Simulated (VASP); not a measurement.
**O: single point with PBE+D3(BJ)**

The system is O.

```
O
1.0
     7.66990    0.00000    0.00000
     0.00000    7.66990    0.00000
     0.00000    0.00000    7.66990
O
24
Direct
  0.95246 0.32266 0.23534
  0.87202 0.23661 0.33594
  0.46325 0.70598 0.80447
  0.39063 0.81318 0.71031
  0.69185 0.03636 0.65623
  0.59560 0.13605 0.58297
  0.63122 0.62329 0.24517
  0.54482 0.75644 0.24257
  0.07387 0.46392 0.91808
  0.14939 0.48569 0.78108
  0.96272 0.82039 0.47188
  0.09134 0.75013 0.41147
  0.73762 0.44415 0.75457
  0.77027 0.56198 0.65337
  0.21552 0.08973 0.12876
  0.26389 0.95628 0.06001
  0.38050 0.43194 0.45509
  0.30028 0.46207 0.32442
  0.54784 0.22450 0.19151
  0.57074 0.17414 0.03952
  0.84221 0.92971 0.03790
  0.92357 0.83783 0.94209
  0.12587 0.08110 0.70397
  0.13679 0.13485 0.55104
```

```yaml
Program: VASP 6.6.1
Task: single point
Functional: PBE
Dispersion: D3(BJ)
Potentials_or_basis: VASP PAW PBE potentials, release 64 (O_h)
Cutoff: 1000 eV
k_mesh: 1 × 1 × 1
Occupations: fermi-dirac, width 0.02 eV
Spin: collinear spin, ferromagnetic start
Starting_moments: "[1.0, 1.0, 1.0, 1.0, 1.0, 1.0, 1.0, 1.0, 1.0, 1.0, 1.0, 1.0, 1.0, 1.0, 1.0, 1.0, 1.0, 1.0, 1.0, 1.0, 1.0, 1.0, 1.0, 1.0] μB"
Dipole_correction: no
Further_INCAR_settings: LREAL = Auto; ALGO = Normal; EDIFF = 1e-06; NBANDS = 94
```

The pressure is 1.6 GPa. The largest force is 2.331 eV/Å, the net moment is 24.00 μB per cell and the site moments are O +0.62, +0.63 (each value once) μB. The valence electrons inside the program's atomic spheres are O 3.33, 3.30, 3.32, 3.31, 3.29 (each value once). The dispersion energy per atom is -0.041 eV.

Forces on the atoms (eV/Å):
```
O    1.121  1.387 -1.501
O   -1.186 -1.265  1.522
O   -0.351  0.528 -0.333
O    0.323 -0.562  0.377
O    0.774 -0.712  0.544
O   -0.803  0.671 -0.530
O    0.141  0.036 -0.072
O    0.006  0.072  0.040
O   -0.115 -0.052  0.468
O    0.235  0.041 -0.426
O   -0.190  0.021 -0.016
O    0.102 -0.053 -0.096
O   -0.064 -0.033  0.032
O    0.011 -0.040 -0.068
O   -0.287  0.444  0.222
O    0.174 -0.581 -0.189
O    0.704 -0.246  1.288
O   -0.806  0.247 -1.187
O    0.281 -0.521 -1.494
O   -0.198  0.616  1.323
O   -0.909  1.032  1.147
O    0.890 -1.156 -1.176
O    0.119  0.715 -1.693
O    0.031 -0.590  1.818
```

Stress tensor (GPa, compression positive):
```
 2.52 -0.10 -0.27
-0.10  1.74 -0.04
-0.27 -0.04  0.69
```

Levels at points of the mesh, in eV from the Fermi level:
Spin up:
| k point | band 80 | band 81 | band 82 | band 83 | band 84 | band 85 | band 86 | band 87 | band 88 |
| --- | --- | --- | --- | --- | --- | --- | --- | --- | --- |
| (0.00, 0.00, 0.00) | -0.82 | -0.80 | -0.74 | -0.68 | -0.57 | 5.81 | 6.75 | 7.03 | 7.25 |
Spin down:
```tsv
k point	band 58	band 59	band 60	band 61	band 62	band 63
(0.00, 0.00, 0.00)	-5.35	-5.24	-5.13	0.74	0.79	0.82
```

Wall time 9 min on 1 thread of Intel(R) Xeon(R) Platinum 8259CL CPU @ 2.50GHz (Skylake/Cascade Lake) (shared host), peak memory 1.3 GiB.

Caveat: the k points lie up to 0.82 Å⁻¹ apart, too coarse for converged energies, forces and pressures.
